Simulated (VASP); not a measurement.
# C (Fd-3m) in VASP: further runs

C is run at these levels: BLYP; tasks: single point.

All numbers are computed with VASP 6.6.1; they aren't measurements. Logs are shortened: lines on timing, memory, paths and dates and some standing lists are left out, and cuts for length are marked.

### Step 1. The cell of the first run

The structure is cubic, space group Fd-3m (No. 227). Conventional cell: a = 3.549 Å, b = 3.549 Å, c = 3.549 Å, α = 90.00°, β = 90.00°, γ = 90.00°. C (site symmetry -43m) has 4 C at 1.54 Å within 2.0 Å.

### Step 2. Single point, BLYP (5.59 Å³/atom)

INCAR reads:

```
PREC     = Accurate       # precision mode
ENCUT    = 600            # plane-wave cutoff, eV
EDIFF    = 1E-6           # SCF threshold, eV
ISMEAR   = -1             # smearing method
SIGMA    = 0.1            # smearing width, eV
LREAL    = F              # projectors in reciprocal space
LASPH    = T              # aspherical terms in the spheres
NELM     = 120            # most SCF steps
ALGO     = Normal         # electronic algorithm
ISIF     = 2              # what is computed and relaxed
LWAVE    = F              # write WAVECAR
LCHARG   = F              # write CHGCAR
GGA      = B5             # functional
ALDAX    = 1.0          
AGGAX    = 1.0          
AGGAC    = 1.0          
ALDAC    = 0.0          
ISYM     = 0            
NBANDS   = 11             # bands
GGA_COMPAT= F
```

KPOINTS reads:

```
Automatic mesh
0
Gamma
  17 17 19
```

POSCAR reads:

```
C
1.0
   -1.2547067696      1.2547073604      1.7743760131
    1.2547073604     -1.2547067696      1.7743760131
    1.2547082439      1.2547082439     -1.7743749310
C
2
Direct
    0.0000001117      0.9999998883      0.0000000000
    0.7499998883      0.2500001117      0.5000000000
```

Potentials or basis: VASP PAW PBE potentials, release 64 (C).

The run is started by

```
$ cat potpaw_PBE.64/C/POTCAR > POTCAR
$ mpirun -np 1 vasp_std > vasp.out
```

OUTCAR:

```text
PREC = Accurate
   ENCUT = 600
   EDIFF = 1E-6
   ISMEAR = -1
   LREAL = F
   LASPH = T
   NELM = 120
   ISIF = 2
   GGA = B5
   ISYM = 0

 ion  position               nearest neighbor table
   1  0.000  1.000  0.000-   2 1.54   2 1.54   2 1.54   2 1.54
   2  0.750  0.250  0.500-   1 1.54   1 1.54   1 1.54   1 1.54

IMPORTANT INFORMATION: All symmetrisations will be switched off!
NOSYMM: (Re-)initialisation of all symmetry stuff for point group C_1.

----------------------------------------------------------------------------------------

                                     Primitive cell

  volume of cell :      11.1735

  direct lattice vectors                    reciprocal lattice vectors
    -1.254706770  1.254707360  1.774376013    -0.000000356  0.398499034  0.281789135
     1.254707360 -1.254706770  1.774376013     0.398499034 -0.000000356  0.281789135
     1.254708244  1.254708244 -1.774374931     0.398498922  0.398498922 -0.000000133

  length of vectors
     2.509380376  2.509380376  2.509380790     0.488064132  0.488064132  0.563562580

  position of ions in fractional coordinates (direct lattice)
     0.000000112  0.999999888  0.000000000
     0.749999888  0.250000112  0.500000000

  ion indices of the primitive-cell ions
   primitive index   ion index
                 1           1
                 2           2

----------------------------------------------------------------------------------------

 KPOINTS: Automatic mesh

Automatic generation of k-mesh.
 Grid dimensions read from file:
 generate k-points for:   17   17   19

 Generating k-lattice:

  Cartesian coordinates                     Fractional coordinates (reciprocal lattice)
    -0.000000021  0.023441120  0.016575831     0.058823529  0.000000000 -0.000000000
     0.023441120 -0.000000021  0.016575831     0.000000000  0.058823529 -0.000000000
     0.020973627  0.020973627 -0.000000007    -0.000000000 -0.000000000  0.052631579

  Length of vectors
     0.028709655  0.028709655  0.029661188

  Shift w.r.t. Gamma in fractional coordinates (k-lattice)
     0.000000000  0.000000000  0.000000000

 -----------------------------------------------------------------------------
|                                                                             |
|           W    W    AA    RRRRR   N    N  II  N    N   GGGG   !!!           |
|           W    W   A  A   R    R  NN   N  II  NN   N  G    G  !!!           |
|           W    W  A    A  R    R  N N  N  II  N N  N  G       !!!           |
|           W WW W  AAAAAA  RRRRR   N  N N  II  N  N N  G  GGG   !            |
|           WW  WW  A    A  R   R   N   NN  II  N   NN  G    G                |
|           W    W  A    A  R    R  N    N  II  N    N   GGGG   !!!           |
|                                                                             |
|     Your reciprocal lattice and k-lattice belong to different lattice       |
|     classes:                                                                |
|                                                                             |
|        The reciprocal lattice is body-centered tetragonal,                  |
|        whereas your k-lattice is base-centered monoclinic.                  |
|                                                                             |
|     Results are often still useful ...                                      |
|                                                                             |
 -----------------------------------------------------------------------------

 WARNING: IBZKPT: internal override: KBLOWUP is changed to .FALSE.
      ... skipping the blow-up phase ...

 Subroutine IBZKPT returns following result:
 ===========================================

 Found   2746 irreducible k-points:

 Following reciprocal coordinates:
            Coordinates               Weight
  0.000000  0.000000  0.000000      1.000000
  0.058824  0.000000  0.000000      2.000000
  0.117647  0.000000 -0.000000      2.000000
  0.176471  0.000000  0.000000      2.000000
  0.235294  0.000000 -0.000000      2.000000
  0.294118  0.000000  0.000000      2.000000
[... 16 lines left out ...]
 -0.235294  0.058824  0.000000      2.000000
 -0.176471  0.058824 -0.000000      2.000000
 [... further k-points ...]
   k-points           NKPTS =   2746   k-points in BZ     NKDIM =   2746   number of bands    NBANDS=     11
   number of dos      NEDOS =    301   number of ions     NIONS =      2
   total plane-waves  NPLWV =   8000
   dimension x,y,z NGX =    20 NGY =   20 NGZ =   20
   dimension x,y,z NGXF=    40 NGYF=   40 NGZF=   40
   ions per type =               2
   NGX,Y,Z   is equivalent  to a cutoff of  13.25, 13.25, 13.25 a.u.
   NGXF,Y,Z  is equivalent  to a cutoff of  26.50, 26.50, 26.50 a.u.
 SYSTEM =  unknown system
   PREC   = accura    normal or accurate (medium, high low for compatibility)
   ISTART =      0    job   : 0-new  1-cont  2-samecut
   ICHARG =      2    charge: 1-file 2-atom 10-const
   ISPIN  =      1    spin polarized calculation?
   LNONCOLLINEAR =      F non collinear calculations
   LSORBIT =      F    spin-orbit coupling
   LASPH  =      T    aspherical Exc in radial PAW
   ENCUT  =  600.0 eV  44.10 Ry    6.64 a.u.   5.01  5.01  5.01*2*pi/ulx,y,z
   NELM   =    120;   NELMIN=  2; NELMDL= -5     # of ELM steps
   EDIFF  = 0.1E-05   stopping-criterion for ELM
   LREAL  =      F    real-space projection
   EDIFFG = 0.1E-04   stopping-criterion for IOM
   NSW    =      0    number of steps for IOM
   IBRION =     -1    ionic relax: 0-MD 1-quasi-New 2-CG
   NFREE  =      0    steps in history (QN), initial steepest desc. (CG)
   ISIF   =      2    stress and relaxation
   ISYM   =      0    0-nonsym 1-usesym 2-fastsym
   POTIM  = 0.5000    time-step for ionic-motion
   TEBEG  =    0.0;   TEEND  =   0.0 temperature during run
   PSTRESS=    0.0 pullay stress
   NELECT =       8.0000    total number of electrons
   NUPDOWN=      -1.0000    fix difference up-down
   EMIN   =  10.00;   EMAX   =-10.00  energy-range for DOS
   EFERMI =   0.00;   METHOD = LEGACY
   ISMEAR =    -1;   SIGMA  =   0.10  broadening in eV -4-tet -1-fermi 0-gaus
   EFERMI_NEDOS =   21; number of points for ismear=-14 and -15
   IALGO  =     38    algorithm
   IMIX   =      4    mixing-type and parameters
     AMIX     =   0.40;   BMIX     =  1.00
     AMIX_MAG =   1.60;   BMIX_MAG =  1.00
  volume/ion in A,a.u.               =       5.59        37.70
  Fermi-wavevector in a.u.,A,eV,Ry     =   1.464562  2.767622 29.183721  2.144943
  Thomas-Fermi vector in A             =   2.580524
   LORBIT       =      0    0 simple, 1 ext, 2 COOP (PROOUT), +10 PAW based schemes
   GGA     = B5    functional components
   LHFCALC =     F    Hartree Fock is set to
   AEXX    =    0.0000 exact exchange contribution
   IVDW    =     0    specifies the selected vdW correction
   LEPSILON=     F    determine dielectric tensor
   LRPA    =     F    only Hartree local field effects (RPA)
 non-spin polarized calculation
  energy-cutoff  :      600.00
  volume of cell :       11.17
 maximum number of plane-waves:       382
   NGX =  9   NGY =  9   NGZ =  9

 number of electron       7.9999999 magnetization

 Free energy of the ion-electron system (eV)
  ---------------------------------------------------
  ext. energy  EPLUGINS =         0.00000000
  ---------------------------------------------------
  free energy    TOTEN  =       -16.70606776 eV

  energy without entropy =      -16.70606776  energy(sigma->0) =      -16.70606776

 E-fermi :  12.0343     XC(G=0): -12.6182

 val. band max:       10.2319393862   @ k =   0.0000   0.0000   0.0000
 cond. band min:      14.7161093714   @ k =  -0.3529   0.3529   0.0000
 fundamental gap:      4.4841699852
 Fermi energy:        12.0343040532

 k-point     1 :       0.0000    0.0000    0.0000
  band No.  band energies     occupation
      1     -11.1598      2.00000
      2      10.2315      2.00000
      3      10.2315      2.00000
      4      10.2319      2.00000
      5      16.0199      0.00000
      6      16.0202      0.00000
      7      16.0202      0.00000
      8      24.0242      0.00000
      9      30.2419      0.00000
     10      37.3252      0.00000
     11      37.3266      0.00000

 k-point     2 :       0.0588    0.0000    0.0000
  band No.  band energies     occupation
      1     -11.0638      2.00000
      2       9.5934      2.00000
      3      10.0663      2.00000
      4      10.0666      2.00000
      5      16.2372      0.00000
      6      16.2374      0.00000
      7      16.4144      0.00000
      8      24.0987      0.00000
      9      30.3978      0.00000
     10      35.8944      0.00000
     11      35.8956      0.00000

 k-point     3 :       0.1176    0.0000   -0.0000
  band No.  band energies     occupation
      1     -10.7762      2.00000
      2       8.0853      2.00000
      3       9.6517      2.00000
      4       9.6520      2.00000
      5      16.7876      0.00000
      6      16.7878      0.00000
      7      17.2117      0.00000
      8      24.3201      0.00000
      9      30.7939      0.00000
     10      34.4548      0.00000
     11      34.4558      0.00000
[... 267 lines left out ...]
 k-point    23 :      -0.2353    0.0588    0.0000
  band No.  band energies     occupation
      1      -9.7925      2.00000
      2       4.9153      2.00000
      3       8.1790      2.00000
      4       8.8835      2.00000
      5      17.2381      0.00000
      6      18.6704      0.00000
      7      18.7435      0.00000
      8      24.6679      0.00000
      9      31.5512      0.00000
     10      31.8642      0.00000
     11      34.7017      0.00000

 k-point    24 :      -0.1765    0.0588   -0.0000
  band No.  band energies     occupation
      1     -10.3939      2.00000
      2       6.8509      2.00000
      3       8.6892      2.00000
      4       9.3844      2.00000
      5      16.5900      0.00000
      6      18.0113      0.00000
      7      18.1131      0.00000
      8      24.3934      0.00000
      9      31.2263      0.00000
     10      32.1625      0.00000
     11      35.2544      0.00000

 [... further k-points ...]

------------------------ aborting loop because EDIFF is reached ----------------------------------------

  FORCE on cell =-STRESS in cart. coord.  units (eV):
  Direction    XX          YY          ZZ          XY          YZ          ZX
  --------------------------------------------------------------------------------------
  -------------------------------------------------------------------------------------
  Total        1.2579228      1.2579247      1.2597878     -0.0000407     -0.0000233     -0.0000220
  in kB      180.3739188    180.3741892    180.6413323     -0.0058325     -0.0033356     -0.0031502
  external PRESSURE =     180.4631468 kB  Pullay stress =       0.0000000 kB

 VOLUME and BASIS-vectors are now :
 -----------------------------------------------------------------------------
  energy-cutoff  :      600.00
  volume of cell :       11.17
      direct lattice vectors                 reciprocal lattice vectors
    -1.254706770  1.254707360  1.774376013    -0.000000356  0.398499034  0.281789135
     1.254707360 -1.254706770  1.774376013     0.398499034 -0.000000356  0.281789135
     1.254708244  1.254708244 -1.774374931     0.398498922  0.398498922 -0.000000133

 POSITION                                       TOTAL-FORCE (eV/Angst)
 -----------------------------------------------------------------------------------
      1.25471     -1.25471      1.77438         0.000026     -0.000025     -0.000000
      0.00000      1.25471      0.88719        -0.000026      0.000025      0.000000
 -----------------------------------------------------------------------------------
    total drift:                                0.000000      0.000000      0.000000

  FREE ENERGIE OF THE ION-ELECTRON SYSTEM (eV)
  ---------------------------------------------------
  free  energy   TOTEN  =       -16.7060677623 eV

  energy  without entropy=      -16.7060677622  energy(sigma->0) =      -16.70606776
```

Wall time 3.3 min (1 thread of Oxide Virtual Turin-like, shared host); peak memory 0.37 GiB.

Results:

```yaml
Free_energy: -16.7061 eV
Pressure: 18.0 GPa
Band_gap_on_the_k_mesh: 4.48 eV (least direct gap 5.79 eV)
```

Caveat: the cell stands under pressure; the PAW data sets were made with another functional, which shifts forces and pressure a little; an odd mesh through Γ misses points on the zone boundary, where band edges can lie.

### Step 3. Single point, BLYP (5.82 Å³/atom)

This run uses another cell than the first one, of 5.82 Å³/atom.

INCAR reads:

```
SYSTEM = C
AGGAC = 1.0
AGGAX = 1.0
ALDAC = 0.0
ALDAX = 1.0
ALGO = Normal
EDIFF = 1E-6
ENCUT = 600
GGA = B5
GGA_COMPAT = .False.
ISIF = 2
ISMEAR = -1
ISYM = 0
LASPH = .True.
LCHARG = .False.
LREAL = .False.
LWAVE = .False.
NBANDS = 11
NELM = 120
PREC = Accurate
SIGMA = 0.1
```

KPOINTS reads:

```
k-points
0
Gamma
  17 17 19
  0 0 0
```

POSCAR reads:

```
C
1.0
   -1.2718966696      1.2718972685      1.7986855546
    1.2718972685     -1.2718966696      1.7986855546
    1.2718981641      1.2718981641     -1.7986844577
C
2
Direct
    0.0000001117      0.9999998883      0.0000000000
    0.7499998883      0.2500001117      0.5000000000
```

Potentials or basis: VASP PAW PBE potentials, release 64 (C).

The run is started by

```
$ cat potpaw_PBE.64/C/POTCAR > POTCAR
$ mpirun -np 1 vasp_std > vasp.out
```

Wall time 2.7 min (1 thread of Oxide Virtual Turin-like, shared host); peak memory 0.38 GiB.

Results (log left out):

```
Free energy            : -16.7334 eV
Pressure               : 0.0 GPa
Band gap on the k mesh : 4.38 eV (least direct gap 5.67 eV)
```

Levels at points of the mesh, in eV from the valence-band top:
| k point | band 1 | band 2 | band 3 | band 4 | band 5 | band 6 | band 7 | band 8 | band 9 |
| --- | --- | --- | --- | --- | --- | --- | --- | --- | --- |
| (0.00, 0.00, 0.00) | -20.85 | 0.00 | 0.00 | 0.00 | 5.67 | 5.67 | 5.67 | 12.84 | 19.48 |

Caveat: the PAW data sets were made with another functional, which shifts forces and pressure a little; an odd mesh through Γ misses points on the zone boundary, where band edges can lie.
